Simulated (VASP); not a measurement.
# MgS (R3m) in VASP: a series of runs

Runs on MgS. Level: PBEsol. Tasks: relaxation of the atoms, single point.

Program: VASP 6.6.1. These are calculated values, not measurements. Logs are shortened: lines on timing, memory, paths and dates and some standing lists are left out, and cuts for length are marked.

### 1 The cell of the first run

Symmetry: R3m, No. 160, trigonal system. Conventional cell: a = 4.036 Å, b = 4.036 Å, c = 9.718 Å, α = 90.00°, β = 90.00°, γ = 120.00°. Mg (site symmetry 3m) has 4 S at 2.45 to 2.46 Å within 3.2 Å. Within 3.2 Å of S (site symmetry 3m) lie 4 Mg at 2.45 to 2.46 Å.

### 2 Relaxation of the atoms, PBEsol (strained cell)

Contents of INCAR:

```
SYSTEM = MgS
PREC = Accurate
ENCUT = 520
EDIFF = 1E-7
ISMEAR = 0
SIGMA = 0.02
LREAL = .False.
LASPH = .True.
NELM = 120
ALGO = Normal
ISIF = 2
LWAVE = .False.
LCHARG = .False.
GGA = PS
IBRION = 2
NSW = 60
EDIFFG = -0.002
GGA_COMPAT = .False.
NELMIN = 4
```

Contents of KPOINTS:

```
Automatic mesh
0
Gamma
  6 6 6
  0 0 0
```

Contents of POSCAR:

```
MgS
1.0
   -0.0324214455      2.8215371092      2.8215371092
    2.8215371092     -0.0324214455      2.8215371092
    2.8215371092      2.8215371092     -0.0324214455
Mg S
1 1
Direct
   -0.0010127663     -0.0010127663     -0.0010127663
    0.2510127663      0.2510127663      0.2510127663
```

Potentials or basis: VASP PAW PBE potentials, release 64 (Mg, S).

The run is started by

```bash
cat potpaw_PBE.64/Mg/POTCAR potpaw_PBE.64/S/POTCAR > POTCAR
mpirun -np 1 vasp_std > vasp.out
```

OUTCAR:

```text
SYSTEM = MgS
   PREC = Accurate
   ENCUT = 520
   EDIFF = 1E-7
   ISMEAR = 0
   LREAL = .False.
   LASPH = .True.
   NELM = 120
   ISIF = 2
   GGA = PS
   IBRION = 2
   NSW = 60
   EDIFFG = -0.002
   NELMIN = 4

 ion  position               nearest neighbor table
   1  0.999  0.999  0.999-   2 2.45   2 2.46   2 2.46   2 2.46
   2  0.251  0.251  0.251-   1 2.45   1 2.46   1 2.46   1 2.46

  LATTYP: Found a trigonal (rhomboedric) cell.
 ALAT       =     3.9903877590
 COS(alpha) =     0.4884770485

  Lattice vectors:

 A1 = (  -0.0324214455,   2.8215371092,   2.8215371092)
 A2 = (   2.8215371092,  -0.0324214455,   2.8215371092)
 A3 = (   2.8215371092,   2.8215371092,  -0.0324214455)

Analysis of symmetry for initial positions (statically):
=====================================================================
 Subroutine PRICEL returns:
 Original cell was already a primitive cell.

 Routine SETGRP: Setting up the symmetry group for a
 trigonal (rhombohedral) supercell.

 Subroutine GETGRP returns: Found  6 space group operations
 (whereof  6 operations were pure point group operations)
 out of a pool of 12 trial point group operations.

The static configuration has the point symmetry C_3v.

Analysis of symmetry for dynamics (positions and initial velocities):
=====================================================================
 Subroutine PRICEL returns:
 Original cell was already a primitive cell.

 Routine SETGRP: Setting up the symmetry group for a
 trigonal (rhombohedral) supercell.

 Subroutine GETGRP returns: Found  6 space group operations
 (whereof  6 operations were pure point group operations)
 out of a pool of 12 trial point group operations.

The dynamic configuration has the point symmetry C_3v.

 Subroutine INISYM returns: Found  6 space group operations
 (whereof  6 operations are pure point group operations),
 and found     1 'primitive' translations

----------------------------------------------------------------------------------------

                                     Primitive cell

  volume of cell :      45.6992

  direct lattice vectors                    reciprocal lattice vectors
    -0.032421445  2.821537109  2.821537109    -0.174182881  0.176207631  0.176207631
     2.821537109 -0.032421445  2.821537109     0.176207631 -0.174182881  0.176207631
     2.821537109  2.821537109 -0.032421445     0.176207631  0.176207631 -0.174182881

  length of vectors
     3.990387759  3.990387759  3.990387759     0.304036074  0.304036074  0.304036074

  position of ions in fractional coordinates (direct lattice)
     0.998987234  0.998987234  0.998987234
     0.251012766  0.251012766  0.251012766

  ion indices of the primitive-cell ions
   primitive index   ion index
                 1           1
                 2           2

----------------------------------------------------------------------------------------

 KPOINTS: Automatic mesh

Automatic generation of k-mesh.
 Grid dimensions read from file:
 generate k-points for:    6    6    6

 Generating k-lattice:

  Cartesian coordinates                     Fractional coordinates (reciprocal lattice)
    -0.029030480  0.029367938  0.029367938     0.166666667  0.000000000  0.000000000
     0.029367938 -0.029030480  0.029367938     0.000000000  0.166666667  0.000000000
     0.029367938  0.029367938 -0.029030480     0.000000000  0.000000000  0.166666667

  Length of vectors
     0.050672679  0.050672679  0.050672679

  Shift w.r.t. Gamma in fractional coordinates (k-lattice)
     0.000000000  0.000000000  0.000000000

 Subroutine IBZKPT returns following result:
 ===========================================

 Found     32 irreducible k-points:

 Following reciprocal coordinates:
            Coordinates               Weight
  0.000000  0.000000  0.000000      1.000000
  0.166667  0.000000  0.000000      6.000000
  0.333333  0.000000 -0.000000      6.000000
  0.500000  0.000000  0.000000      3.000000
  0.166667  0.166667  0.000000      6.000000
  0.333333  0.166667  0.000000     12.000000
[... 16 lines left out ...]
  0.500000  0.500000  0.166667      6.000000
 -0.333333  0.500000  0.166667     12.000000
 [... further k-points ...]
   k-points           NKPTS =     32   k-points in BZ     NKDIM =     32   number of bands    NBANDS=      8
   number of dos      NEDOS =    301   number of ions     NIONS =      2
   total plane-waves  NPLWV =  27000
   dimension x,y,z NGX =    30 NGY =   30 NGZ =   30
   dimension x,y,z NGXF=    60 NGYF=   60 NGZF=   60
   ions per type =               1   1
   NGX,Y,Z   is equivalent  to a cutoff of  12.50, 12.50, 12.50 a.u.
   NGXF,Y,Z  is equivalent  to a cutoff of  25.00, 25.00, 25.00 a.u.
 SYSTEM =  MgS
   PREC   = accura    normal or accurate (medium, high low for compatibility)
   ISTART =      0    job   : 0-new  1-cont  2-samecut
   ICHARG =      2    charge: 1-file 2-atom 10-const
   ISPIN  =      1    spin polarized calculation?
   LNONCOLLINEAR =      F non collinear calculations
   LSORBIT =      F    spin-orbit coupling
   LASPH  =      T    aspherical Exc in radial PAW
   ENCUT  =  520.0 eV  38.22 Ry    6.18 a.u.   7.42  7.42  7.42*2*pi/ulx,y,z
   NELM   =    120;   NELMIN=  4; NELMDL= -5     # of ELM steps
   EDIFF  = 0.1E-06   stopping-criterion for ELM
   LREAL  =      F    real-space projection
   EDIFFG = -.2E-02   stopping-criterion for IOM
   NSW    =     60    number of steps for IOM
   IBRION =      2    ionic relax: 0-MD 1-quasi-New 2-CG
   NFREE  =      1    steps in history (QN), initial steepest desc. (CG)
   ISIF   =      2    stress and relaxation
   ISYM   =      2    0-nonsym 1-usesym 2-fastsym
   POTIM  = 0.5000    time-step for ionic-motion
   TEBEG  =    0.0;   TEEND  =   0.0 temperature during run
   PSTRESS=    0.0 pullay stress
   NELECT =       8.0000    total number of electrons
   NUPDOWN=      -1.0000    fix difference up-down
   EMIN   =  10.00;   EMAX   =-10.00  energy-range for DOS
   EFERMI =   0.00;   METHOD = LEGACY
   ISMEAR =     0;   SIGMA  =   0.02  broadening in eV -4-tet -1-fermi 0-gaus
   EFERMI_NEDOS =   21; number of points for ismear=-14 and -15
   IALGO  =     38    algorithm
   IMIX   =      4    mixing-type and parameters
     AMIX     =   0.40;   BMIX     =  1.00
     AMIX_MAG =   1.60;   BMIX_MAG =  1.00
  volume/ion in A,a.u.               =      22.85       154.20
  Fermi-wavevector in a.u.,A,eV,Ry     =   0.915803  1.730616 11.411133  0.838695
  Thomas-Fermi vector in A             =   2.040586
   LORBIT       =      0    0 simple, 1 ext, 2 COOP (PROOUT), +10 PAW based schemes
   GGA     = PS    functional components
   LHFCALC =     F    Hartree Fock is set to
   AEXX    =    0.0000 exact exchange contribution
   IVDW    =     0    specifies the selected vdW correction
   LEPSILON=     F    determine dielectric tensor
   LRPA    =     F    only Hartree local field effects (RPA)
 conjugate gradient relaxation of ions
 non-spin polarized calculation
 Gauss-broadening in eV      SIGMA  =   0.02
  energy-cutoff  :      520.00
  volume of cell :       45.70
 maximum number of plane-waves:      1250
 NGX is ok and might be reduce to    30

--------------------------------------- Ionic step        1  -------------------------------------------

 number of electron       8.0000001 magnetization

 Free energy of the ion-electron system (eV)
  ---------------------------------------------------
  ext. energy  EPLUGINS =         0.00000000
  ---------------------------------------------------
  free energy    TOTEN  =        -8.91396597 eV

  energy without entropy =       -8.91396597  energy(sigma->0) =       -8.91396597

------------------------ aborting loop because EDIFF is reached ----------------------------------------

  FORCE on cell =-STRESS in cart. coord.  units (eV):
  Direction    XX          YY          ZZ          XY          YZ          ZX
  --------------------------------------------------------------------------------------
  -------------------------------------------------------------------------------------
  Total       -0.2275277     -0.2275277     -0.2275277      0.0974454      0.0974454      0.0974454
  in kB       -7.9769353     -7.9769353     -7.9769353      3.4163558      3.4163558      3.4163558
  external PRESSURE =      -7.9769353 kB  Pullay stress =       0.0000000 kB
[... 57 lines left out ...]
  energy  without entropy=       -8.9139741019  energy(sigma->0) =       -8.91397410

--------------------------------------- Ionic step        3  -------------------------------------------

 number of electron       8.0000001 magnetization

 Free energy of the ion-electron system (eV)
  ---------------------------------------------------
  ext. energy  EPLUGINS =         0.00000000
  ---------------------------------------------------
  free energy    TOTEN  =        -8.91397643 eV

  energy without entropy =       -8.91397643  energy(sigma->0) =       -8.91397643

 E-fermi :   1.1267     XC(G=0):  -8.5493

 val. band max:        1.0243171143   @ k =   0.0000   0.0000   0.0000
 cond. band min:       4.2154157845   @ k =   0.0000   0.0000   0.0000
 fundamental gap:      3.1910986702
 Fermi energy:         1.1267332626

 k-point     1 :       0.0000    0.0000    0.0000
  band No.  band energies     occupation
      1     -10.2871      2.00000
      2       0.9265      2.00000
      3       0.9265      2.00000
      4       1.0243      2.00000
      5       4.2154      0.00000
      6       8.7373      0.00000
      7       8.7373      0.00000
      8       8.9693      0.00000
[... 243 lines left out ...]
 k-point    24 :      -0.3333    0.5000    0.1667
  band No.  band energies     occupation
      1      -9.3772      2.00000
      2      -1.5642      2.00000
      3      -0.6160      2.00000
      4      -0.3142      2.00000
      5       5.7773      0.00000
      6       7.6982      0.00000
      7      10.1259      0.00000
      8      10.3041      0.00000

 [... further k-points ...]

------------------------ aborting loop because EDIFF is reached ----------------------------------------

  FORCE on cell =-STRESS in cart. coord.  units (eV):
  Direction    XX          YY          ZZ          XY          YZ          ZX
  --------------------------------------------------------------------------------------
  -------------------------------------------------------------------------------------
  Total       -0.2281050     -0.2281050     -0.2281050      0.0904260      0.0904260      0.0904260
  in kB       -7.9971769     -7.9971769     -7.9971769      3.1702612      3.1702612      3.1702612
  external PRESSURE =      -7.9971769 kB  Pullay stress =       0.0000000 kB
[... 17 lines left out ...]
  FREE ENERGIE OF THE ION-ELECTRON SYSTEM (eV)
  ---------------------------------------------------
  free  energy   TOTEN  =        -8.9139764344 eV

  energy  without entropy=       -8.9139764344  energy(sigma->0) =       -8.91397643

 reached required accuracy - stopping structural energy minimisation
```

Wall time 22 s (1 thread of Intel Xeon (Emerald Rapids), shared host); peak memory 0.17 GiB.

What came out:

```
Free energy               : -8.9140 eV
Energy gained by relaxing : 0.0 meV/atom
Ionic steps               : 3
Pressure after relaxing   : -0.8 GPa
Band gap on the k mesh    : 3.19 eV
```

Final structure:
```
CELL_PARAMETERS angstrom
-0.03242 2.82154 2.82154
2.82154 -0.03242 2.82154
2.82154 2.82154 -0.03242
ATOMIC_POSITIONS crystal
Mg 0.99889 0.99889 0.99889
S 0.25111 0.25111 0.25111
```

Caveat: the cell differs from its parent crystal (strained cell); the PAW data sets were made with another functional, which shifts forces and pressure a little. A k mesh can miss the band edges.

### 3 Single point, PBEsol (strained cell)

Contents of INCAR:

```
SYSTEM = MgS
ALGO = Normal
EDIFF = 1E-6
ENCUT = 600
GGA = PS
GGA_COMPAT = .FALSE.
ISIF = 2
ISMEAR = 0
LASPH = .TRUE.
LCHARG = .FALSE.
LREAL = .FALSE.
LWAVE = .FALSE.
NBANDS = 11
NELM = 120
PREC = Accurate
SIGMA = 0.02
```

Contents of KPOINTS:

```
k-points
0
G
  6 6 6
  0 0 0
```

Contents of POSCAR:

```
MgS
1.0
   -0.0301408164      2.8238177383      2.8238177383
    2.8238177383     -0.0301408164      2.8238177383
    2.8238177383      2.8238177383     -0.0301408164
Mg S
1 1
Direct
   -0.0010127663     -0.0010127663     -0.0010127663
    0.2510127663      0.2510127663      0.2510127663
```

Potentials or basis: VASP PAW PBE potentials, release 64 (Mg, S).

The run is started by

```bash
cat potpaw_PBE.64/Mg/POTCAR potpaw_PBE.64/S/POTCAR > POTCAR
mpirun -np 1 vasp_std > vasp.out
```

Run time: 18 s. Hardware: 1 thread of Intel Xeon (Emerald Rapids), shared host; peak memory 0.18 GiB.

The run converged. Its results:

- Free energy: -8.9144 eV
- Pressure: -0.9 GPa
- Band gap on the k mesh: 3.19 eV

Stress tensor (GPa, compression positive):
```
-0.85  0.30  0.30
 0.30 -0.85  0.30
 0.30  0.30 -0.85
```

Levels at points of the mesh, in eV from the valence-band top:
```
           k point  band 1  band 2  band 3  band 4  band 5  band 6  band 7  band 8
(0.00, 0.00, 0.00)  -11.30   -0.09   -0.09    0.00    3.19    7.72    7.72    7.94
(0.50, 0.00, 0.00)  -10.63   -3.23   -0.40   -0.35    4.93    7.44    7.55    8.32
(0.50, 0.50, 0.00)  -10.40   -2.89   -1.14   -1.05    3.65    5.48   10.88   12.01
(0.50, 0.50, 0.50)  -10.60   -3.19   -0.44   -0.44    4.84    7.38    7.38    8.33
```

Caveat: the cell differs from its parent crystal (strained cell); the PAW data sets were made with another functional, which shifts forces and pressure a little. A k mesh can miss the band edges.

### 4 Relaxation of the atoms, PBEsol (strained cell)

Contents of INCAR:

```
ALGO = Normal ; EDIFF = 1E-7
EDIFFG = -0.002 ; ENCUT = 520
GGA = PS ; GGA_COMPAT = False
IBRION = 2 ; ISIF = 2
ISMEAR = 0 ; LASPH = True
LCHARG = False ; LREAL = False
LWAVE = False ; NELM = 120
NELMIN = 4 ; NSW = 60
PREC = Accurate ; SIGMA = 0.02
```

Contents of KPOINTS:

```
k-points
0
Gamma
  6 6 6
```

Contents of POSCAR:

```
MgS
1.0
   -0.0342904096      2.8196681451      2.8196681451
    2.8196681451     -0.0342904096      2.8196681451
    2.8196681451      2.8196681451     -0.0342904096
Mg S
1 1
Direct
   -0.0011141486     -0.0011141486     -0.0011141486
    0.2511141486      0.2511141486      0.2511141486
```

The run is started by

```bash
cat potpaw_PBE.64/Mg/POTCAR potpaw_PBE.64/S/POTCAR > POTCAR
mpirun -np 1 vasp_std > vasp.out
```

Run time: 21 s. Hardware: 1 thread of Intel Xeon (Emerald Rapids), shared host; peak memory 0.17 GiB.

Results (log left out):

```yaml
Free_energy: -8.9140 eV
Energy_gained_by_relaxing: 0.0 meV/atom
Ionic_steps: 3
Pressure_after_relaxing: -0.7 GPa
Band_gap_on_the_k_mesh: 3.19 eV
```

Stress tensor (GPa, compression positive):
```
-0.75  0.33  0.33
 0.33 -0.75  0.33
 0.33  0.33 -0.75
```

Final structure:
```
Mg S
1.0
    -0.03429    2.81967    2.81967
     2.81967   -0.03429    2.81967
     2.81967    2.81967   -0.03429
Mg S
1 1
Cartesian
  5.5984 5.5984 5.5984
  1.4079 1.4079 1.4079
```

Levels at points of the mesh, in eV from the valence-band top:
```tsv
k point	band 1	band 2	band 3	band 4	band 5	band 6	band 7	band 8
(0.00, 0.00, 0.00)	-11.32	-0.10	-0.10	0.00	3.19	7.71	7.71	7.95
(0.50, 0.00, 0.00)	-10.64	-3.24	-0.41	-0.35	4.93	7.43	7.56	8.32
(0.50, 0.50, 0.00)	-10.41	-2.90	-1.16	-1.06	3.64	5.47	10.89	12.01
(0.50, 0.50, 0.50)	-10.61	-3.20	-0.46	-0.46	4.83	7.36	7.36	8.33
```

Caveat: the cell differs from its parent crystal (strained cell); the PAW data sets were made with another functional, which shifts forces and pressure a little. A k mesh can miss the band edges.

### 5 Summary

```csv
task,cell,cutoff (eV),gap on the mesh (eV),pressure (GPa)
relaxation of the atoms,"atoms relaxed from a = 3.990 Å, angles 60.8°, 2 atoms",520,3.19,-0.8
single point,"a = 3.994 Å, angles 60.7°, 2 atoms",600,3.19,-0.9
relaxation of the atoms,"atoms relaxed from a = 3.988 Å, angles 60.8°, 2 atoms",520,3.19,-0.7
```

Alike in all rows: level PBEsol; potentials or basis VASP PAW PBE potentials, release 64 (Mg, S); no spin polarisation; k mesh 6 × 6 × 6; smearing gaussian 0.02 eV.

Caveats: the PAW data sets were made with another functional, which shifts forces and pressure a little.

Total energies depend on the potentials used, so only differences within one code and one set of settings carry meaning.
